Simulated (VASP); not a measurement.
# AlNi in VASP: a series of runs, part 2 of 2

VASP 6.6.1. Earlier steps stand in the parts before.

### Step 3. Single point, PBE

This run uses another cell than the first one.

INCAR reads:

```
SYSTEM = AlNi
ALGO = Normal ; EDIFF = 1E-6
ENCUT = 520 ; GGA = PE
ISIF = 2 ; ISMEAR = 0
LASPH = .True. ; LCHARG = .False.
LREAL = .False. ; LWAVE = .False.
NBANDS = 36 ; NELM = 100
PREC = Accurate ; SIGMA = 0.05
```

KPOINTS reads:

```
k-points
0
Gamma
  1 1 11
  0 0 0
```

POSCAR reads:

```
AlNi
1.0
   11.4000000000      0.0000000000      0.0000000000
    0.0000000000     13.4000000000      0.0000000000
    0.0000000000      0.0000000000      5.0109676715
Al Ni
4 4
Direct
    0.6036049480      0.5000000000      0.0000000000
    0.5000000000      0.3473344041      0.3333333333
    0.5000000000      0.6526655959      0.3333333333
    0.3963950520      0.5000000000      0.6666666667
    0.3963950520      0.5000000000      0.1666666667
    0.6036049480      0.5000000000      0.5000000000
    0.5000000000      0.3473344041      0.8333333333
    0.5000000000      0.6526655959      0.8333333333
```

Potentials or basis: VASP PAW PBE potentials, release 64 (Al, Ni).

On the command line:

```sh
$ cat potpaw_PBE.64/Al/POTCAR potpaw_PBE.64/Ni/POTCAR > POTCAR
$ mpirun -np 1 vasp_std > vasp.out
```

OUTCAR:

```text
SYSTEM = AlNi
   EDIFF = 1E-6
   ENCUT = 520
   GGA = PE
   ISIF = 2
   ISMEAR = 0
   LASPH = .True.
   LREAL = .False.
   NELM = 100
   PREC = Accurate

 ion  position               nearest neighbor table
   1  0.604  0.500  0.000-   7 2.51   8 2.51   6 2.51   6 2.51   5 2.51   3 2.89   2 2.89   4 2.89

   2  0.500  0.347  0.333-   5 2.51   6 2.51   7 2.51   7 2.51   1 2.89   4 2.89
   3  0.500  0.653  0.333-   5 2.51   6 2.51   8 2.51   8 2.51   1 2.89   4 2.89
   4  0.396  0.500  0.667-   7 2.51   8 2.51   5 2.51   5 2.51   6 2.51   3 2.89   2 2.89   1 2.89

   5  0.396  0.500  0.167-   2 2.51   3 2.51   4 2.51   4 2.51   1 2.51   8 2.89   7 2.89   6 2.89

   6  0.604  0.500  0.500-   2 2.51   3 2.51   1 2.51   1 2.51   4 2.51   8 2.89   7 2.89   5 2.89

   7  0.500  0.347  0.833-   4 2.51   1 2.51   2 2.51   2 2.51   6 2.89   5 2.89
   8  0.500  0.653  0.833-   4 2.51   1 2.51   3 2.51   3 2.51   6 2.89   5 2.89

  LATTYP: Found a simple orthorhombic cell.
 ALAT       =     5.0109676715
 B/A-ratio  =     2.2750096882
 C/A-ratio  =     2.6741341949

  Lattice vectors:

 A1 = (   0.0000000000,   0.0000000000,   5.0109676715)
 A2 = (  11.4000000000,   0.0000000000,   0.0000000000)
 A3 = (   0.0000000000,  13.4000000000,   0.0000000000)

Analysis of symmetry for initial positions (statically):
=====================================================================
 Subroutine PRICEL returns:
 Original cell was already a primitive cell.

 Routine SETGRP: Setting up the symmetry group for a
 simple orthorhombic supercell.

 Subroutine GETGRP returns: Found  4 space group operations
 (whereof  2 operations were pure point group operations)
 out of a pool of  8 trial point group operations.

The static configuration has the point symmetry C_1h.
 The point group associated with its full space group is C_2h.

Analysis of symmetry for dynamics (positions and initial velocities):
=====================================================================
 Subroutine PRICEL returns:
 Original cell was already a primitive cell.

 Routine SETGRP: Setting up the symmetry group for a
 simple orthorhombic supercell.

 Subroutine GETGRP returns: Found  4 space group operations
 (whereof  2 operations were pure point group operations)
 out of a pool of  8 trial point group operations.

The dynamic configuration has the point symmetry C_1h.
 The point group associated with its full space group is C_2h.

 Subroutine INISYM returns: Found  4 space group operations
 (whereof  2 operations are pure point group operations),
 and found     1 'primitive' translations

----------------------------------------------------------------------------------------

                                     Primitive cell

  volume of cell :     765.4754

  direct lattice vectors                    reciprocal lattice vectors
    11.400000000  0.000000000  0.000000000     0.087719298  0.000000000  0.000000000
     0.000000000 13.400000000  0.000000000     0.000000000  0.074626866  0.000000000
     0.000000000  0.000000000  5.010967672     0.000000000  0.000000000  0.199562253

  length of vectors
    11.400000000 13.400000000  5.010967672     0.087719298  0.074626866  0.199562253

  position of ions in fractional coordinates (direct lattice)
     0.603604948  0.500000000  0.000000000
     0.500000000  0.347334404  0.333333333
[... 49 lines left out ...]
  0.000000  0.000000  0.272727      2.000000
  0.000000  0.000000  0.363636      2.000000
  0.000000  0.000000  0.454545      2.000000
   k-points           NKPTS =      6   k-points in BZ     NKDIM =      6   number of bands    NBANDS=     36
   number of dos      NEDOS =    301   number of ions     NIONS =      8
   total plane-waves  NPLWV = 360000
   dimension x,y,z NGX =    90 NGY =  100 NGZ =   40
   dimension x,y,z NGXF=   180 NGYF=  200 NGZF=   80
   ions per type =               4   4
   NGX,Y,Z   is equivalent  to a cutoff of  13.12, 12.41, 13.27 a.u.
   NGXF,Y,Z  is equivalent  to a cutoff of  26.25, 24.81, 26.54 a.u.
 SYSTEM =  AlNi
   PREC   = accura    normal or accurate (medium, high low for compatibility)
   ISTART =      0    job   : 0-new  1-cont  2-samecut
   ICHARG =      2    charge: 1-file 2-atom 10-const
   ISPIN  =      1    spin polarized calculation?
   LNONCOLLINEAR =      F non collinear calculations
   LSORBIT =      F    spin-orbit coupling
   LASPH  =      T    aspherical Exc in radial PAW
   ENCUT  =  520.0 eV  38.22 Ry    6.18 a.u.  21.20 24.92  9.32*2*pi/ulx,y,z
   NELM   =    100;   NELMIN=  2; NELMDL= -5     # of ELM steps
   EDIFF  = 0.1E-05   stopping-criterion for ELM
   LREAL  =      F    real-space projection
   EDIFFG = 0.1E-04   stopping-criterion for IOM
   NSW    =      0    number of steps for IOM
   IBRION =     -1    ionic relax: 0-MD 1-quasi-New 2-CG
   NFREE  =      0    steps in history (QN), initial steepest desc. (CG)
   ISIF   =      2    stress and relaxation
   ISYM   =      2    0-nonsym 1-usesym 2-fastsym
   POTIM  = 0.5000    time-step for ionic-motion
   TEBEG  =    0.0;   TEEND  =   0.0 temperature during run
   PSTRESS=    0.0 pullay stress
   NELECT =      52.0000    total number of electrons
   NUPDOWN=      -1.0000    fix difference up-down
   EMIN   =  10.00;   EMAX   =-10.00  energy-range for DOS
   EFERMI =   0.00;   METHOD = LEGACY
   ISMEAR =     0;   SIGMA  =   0.05  broadening in eV -4-tet -1-fermi 0-gaus
   EFERMI_NEDOS =   21; number of points for ismear=-14 and -15
   IALGO  =     38    algorithm
   IMIX   =      4    mixing-type and parameters
     AMIX     =   0.40;   BMIX     =  1.00
     AMIX_MAG =   1.60;   BMIX_MAG =  1.00
  volume/ion in A,a.u.               =      95.68       645.71
  Fermi-wavevector in a.u.,A,eV,Ry     =   0.667983  1.262305  6.070940  0.446202
  Thomas-Fermi vector in A             =   1.742756
   LORBIT       =      0    0 simple, 1 ext, 2 COOP (PROOUT), +10 PAW based schemes
   GGA     = PE    functional components
   LHFCALC =     F    Hartree Fock is set to
   AEXX    =    0.0000 exact exchange contribution
   IVDW    =     0    specifies the selected vdW correction
   LEPSILON=     F    determine dielectric tensor
   LRPA    =     F    only Hartree local field effects (RPA)
 non-spin polarized calculation
 Gauss-broadening in eV      SIGMA  =   0.05
  energy-cutoff  :      520.00
  volume of cell :      765.48
 maximum number of plane-waves:     20615
 NGX is ok and might be reduce to    90

 number of electron      52.0000001 magnetization

 Free energy of the ion-electron system (eV)
  ---------------------------------------------------
  ext. energy  EPLUGINS =         0.00000000
  ---------------------------------------------------
  free energy    TOTEN  =       -31.72121877 eV

  energy without entropy =      -31.71432311  energy(sigma->0) =      -31.71777094

 E-fermi :  -2.4781     XC(G=0):  -2.9643

 val. band max:       -2.4793805964   @ k =   0.0000   0.0000   0.0909
 cond. band min:      -2.4042677681   @ k =   0.0000   0.0000   0.4545
 fundamental gap:      0.0751128283
 Fermi energy:        -2.4780702918

 k-point     1 :       0.0000    0.0000    0.0000
  band No.  band energies     occupation
      1     -10.6034      2.00000
      2      -8.0841      2.00000
      3      -7.2167      2.00000
      4      -6.4831      2.00000
      5      -5.2312      2.00000
      6      -5.0068      2.00000
[... 223 lines left out ...]
     35       1.3666      0.00000
     36       2.0645      0.00000

------------------------ aborting loop because EDIFF is reached ----------------------------------------

  FORCE on cell =-STRESS in cart. coord.  units (eV):
  Direction    XX          YY          ZZ          XY          YZ          ZX
  --------------------------------------------------------------------------------------
  -------------------------------------------------------------------------------------
  Total       -3.5122855     -7.4902305    -11.1016356      0.0000000      0.0000000      0.1489772
  in kB       -7.3513846    -15.6774172    -23.2362639      0.0000000      0.0000000      0.3118166
  external PRESSURE =     -15.4216886 kB  Pullay stress =       0.0000000 kB

 VOLUME and BASIS-vectors are now :
 -----------------------------------------------------------------------------
  energy-cutoff  :      520.00
  volume of cell :      765.48
      direct lattice vectors                 reciprocal lattice vectors
    11.400000000  0.000000000  0.000000000     0.087719298  0.000000000  0.000000000
     0.000000000 13.400000000  0.000000000     0.000000000  0.074626866  0.000000000
     0.000000000  0.000000000  5.010967672     0.000000000  0.000000000  0.199562253

 POSITION                                       TOTAL-FORCE (eV/Angst)
 -----------------------------------------------------------------------------------
      6.88110      6.70000      0.00000        -0.573803      0.000000     -0.091903
      5.70000      4.65428      1.67032         0.000000      0.553056      0.000000
      5.70000      8.74572      1.67032         0.000000     -0.553056      0.000000
      4.51890      6.70000      3.34065         0.573803      0.000000      0.091903
      4.51890      6.70000      0.83516         0.923265      0.000000     -0.155517
      6.88110      6.70000      2.50548        -0.923265      0.000000      0.155517
      5.70000      4.65428      4.17581         0.000000      1.269243      0.000000
      5.70000      8.74572      4.17581         0.000000     -1.269243      0.000000
 -----------------------------------------------------------------------------------
    total drift:                               -0.000042      0.000000     -0.000009

  FREE ENERGIE OF THE ION-ELECTRON SYSTEM (eV)
  ---------------------------------------------------
  free  energy   TOTEN  =       -31.7212187657 eV

  energy  without entropy=      -31.7143231116  energy(sigma->0) =      -31.71777094
```

It took 3 min on 1 thread of Intel Xeon 6975P-C (Granite Rapids), shared host; peak memory 0.72 GiB.

Results:

```yaml
Free_energy: -31.7212 eV
Largest_force: 1.269 eV/Å
Band_gap_on_the_k_mesh: zero (bands 26 and 27 overlap by 0.05 eV)
```

Forces in eV/Å, atoms in the order of the input:
```
Al  -0.574  0.000 -0.092
Al   0.000  0.553  0.000
Al   0.000 -0.553  0.000
Al   0.574  0.000  0.092
Ni   0.923  0.000 -0.156
Ni  -0.923  0.000  0.156
Ni   0.000  1.269  0.000
Ni   0.000 -1.269  0.000
```

### Step 4. Single point, PBE

INCAR reads:

```
ALGO = Normal
EDIFF = 1E-6
ENCUT = 520
GGA = PE
ISIF = 2
ISMEAR = 0
LASPH = True
LCHARG = True
LELF = True
LREAL = False
LVHAR = True
LWAVE = False
NBANDS = 58
NELM = 60
PREC = Accurate
SIGMA = 0.05
```

KPOINTS reads:

```
k-points
0
Gamma
  1 1 11
```

POSCAR reads:

```
AlNi
1.0
   13.7000000000      0.0000000000      0.0000000000
    0.0000000000     13.4000000000      0.0000000000
    0.0000000000      0.0000000000      4.8186209950
Al Ni
7 7
Direct
    0.5000000000      0.5000000000      0.0000000000
    0.4131971542      0.3463093680      0.3357146145
    0.4131971542      0.6536906320      0.3357146145
    0.3264385552      0.5000000000      0.6642563819
    0.6735614448      0.5000000000      0.3357436181
    0.5868028458      0.3463093680      0.6642853855
    0.5868028458      0.6536906320      0.6642853855
    0.3385729089      0.5000000000      0.1615761702
    0.5807038689      0.3570864644      0.1616070911
    0.5807038689      0.6429135356      0.1616070911
    0.5000000000      0.5000000000      0.5000000000
    0.4192961311      0.3570864644      0.8383929089
    0.4192961311      0.6429135356      0.8383929089
    0.6614270911      0.5000000000      0.8384238298
```

On the command line:

```sh
$ cat potpaw_PBE.64/Al/POTCAR potpaw_PBE.64/Ni/POTCAR > POTCAR
$ mpirun -np 1 vasp_std > vasp.out
```

It took 7.3 min on 1 thread of Intel Xeon 6975P-C (Granite Rapids), shared host; peak memory 0.86 GiB.

The run converged. Its results:

- Free energy: -61.3987 eV
- Largest force: 0.019 eV/Å
- Band gap on the k mesh: zero (an odd number of electrons rules out a gap without spin polarisation)

Forces in eV/Å, atoms in the order of the input:
```
Al   0.000  0.000  0.000
Al   0.007  0.012 -0.014
Al   0.007 -0.012 -0.014
Al   0.014  0.000  0.014
Al  -0.014  0.000 -0.014
Al  -0.007  0.012  0.014
Al  -0.007 -0.012  0.014
Ni  -0.018  0.000  0.000
Ni   0.009 -0.015  0.000
Ni   0.009  0.015  0.000
Ni   0.000  0.000  0.000
Ni  -0.009 -0.015  0.000
Ni  -0.009  0.015  0.000
Ni   0.018  0.000  0.000
```

Levels at points of the mesh, in eV from the Fermi level:
| k point | band 42 | band 43 | band 44 | band 45 | band 46 | band 47 | band 48 | band 49 | band 50 | band 51 |
| --- | --- | --- | --- | --- | --- | --- | --- | --- | --- | --- |
| (0.00, 0.00, 0.00) | -0.90 | -0.87 | -0.64 | -0.46 | -0.46 | 0.06 | 0.06 | 0.13 | 0.87 | 0.87 |

Spin polarisation is off, so any magnetic state and its effect on volume and gap are missing.

### Step 5. Single point, PBE

INCAR reads:

```
PREC     = Accurate       # precision mode
ENCUT    = 520            # plane-wave cutoff, eV
EDIFF    = 1E-6           # SCF threshold, eV
ISMEAR   = 0              # smearing method
SIGMA    = 0.05           # smearing width, eV
LREAL    = F              # projectors in reciprocal space
LASPH    = T              # aspherical terms in the spheres
NELM     = 60             # most SCF steps
ALGO     = Normal         # electronic algorithm
ISIF     = 2              # what is computed and relaxed
LWAVE    = F              # write WAVECAR
LCHARG   = F              # write CHGCAR
GGA      = PE             # functional
NBANDS   = 58             # bands
```

KPOINTS reads:

```
regular mesh
0
Gamma
  1 1 11
```

POSCAR reads:

```
AlNi
1.0
   13.7000000000      0.0000000000      0.0000000000
    0.0000000000     13.4000000000      0.0000000000
    0.0000000000      0.0000000000      5.0109676715
Al Ni
7 7
Direct
    0.5000000000      0.5000000000      0.0000000000
    0.4137885834      0.3473344041      0.3333333333
    0.4137885834      0.6526655959      0.3333333333
    0.3275771669      0.5000000000      0.6666666667
    0.6724228331      0.5000000000      0.3333333333
    0.5862114166      0.3473344041      0.6666666667
    0.5862114166      0.6526655959      0.6666666667
    0.3275771669      0.5000000000      0.1666666667
    0.5862114166      0.3473344041      0.1666666667
    0.5862114166      0.6526655959      0.1666666667
    0.5000000000      0.5000000000      0.5000000000
    0.4137885834      0.3473344041      0.8333333333
    0.4137885834      0.6526655959      0.8333333333
    0.6724228331      0.5000000000      0.8333333333
```

On the command line:

```sh
$ cat potpaw_PBE.64/Al/POTCAR potpaw_PBE.64/Ni/POTCAR > POTCAR
$ mpirun -np 1 vasp_std > vasp.out
```

Run time: 8.3 min. Hardware: 1 thread of Intel Xeon 6975P-C (Granite Rapids), shared host; peak memory 0.91 GiB.

It converged, with:

* Free energy: -60.6165 eV
* Largest force: 1.026 eV/Å
* Band gap on the k mesh: zero (an odd number of electrons rules out a gap without spin polarisation)

Forces in eV/Å, atoms in the order of the input:
```
Al   0.000  0.000  0.000
Al   0.118  0.205 -0.200
Al   0.118 -0.205 -0.200
Al   0.237  0.000  0.200
Al  -0.237  0.000 -0.200
Al  -0.118  0.205  0.200
Al  -0.118 -0.205  0.200
Ni   1.007  0.000 -0.195
Ni  -0.503  0.873 -0.195
Ni  -0.503 -0.873 -0.195
Ni   0.000  0.000  0.000
Ni   0.503  0.873  0.195
Ni   0.503 -0.873  0.195
Ni  -1.007  0.000  0.195
```

Levels at points of the mesh, in eV from the Fermi level:
| k point | band 42 | band 43 | band 44 | band 45 | band 46 | band 47 | band 48 | band 49 | band 50 | band 51 |
| --- | --- | --- | --- | --- | --- | --- | --- | --- | --- | --- |
| (0.00, 0.00, 0.00) | -0.72 | -0.56 | -0.54 | -0.35 | -0.35 | 0.15 | 0.15 | 0.24 | 0.72 | 0.72 |

### Step 6. The runs side by side

| cell | gap on the mesh (eV) | largest force (eV/Å) |
| --- | --- | --- |
| a = 11.400, b = 13.400, c = 4.730 Å, 8 atoms, atomic positions A | none | 0.03 |
| a = 11.400, b = 13.400, c = 5.011 Å, 8 atoms, atomic positions B | none | 1.27 |
| a = 13.700, b = 13.400, c = 4.819 Å, 14 atoms, atomic positions C | none | 0.02 |
| a = 13.700, b = 13.400, c = 5.011 Å, 14 atoms, atomic positions D | none | 1.03 |

Alike in all rows: task single point; level PBE; potentials or basis VASP PAW PBE potentials, release 64 (Al, Ni); no spin polarisation; k mesh 1 × 1 × 11; cutoff (eV) 520; smearing gaussian 0.05 eV.

Absolute energies hang on the potentials; compare differences alone.

The gap in the log of VASP goes by the Fermi energy; the results here count the filled bands.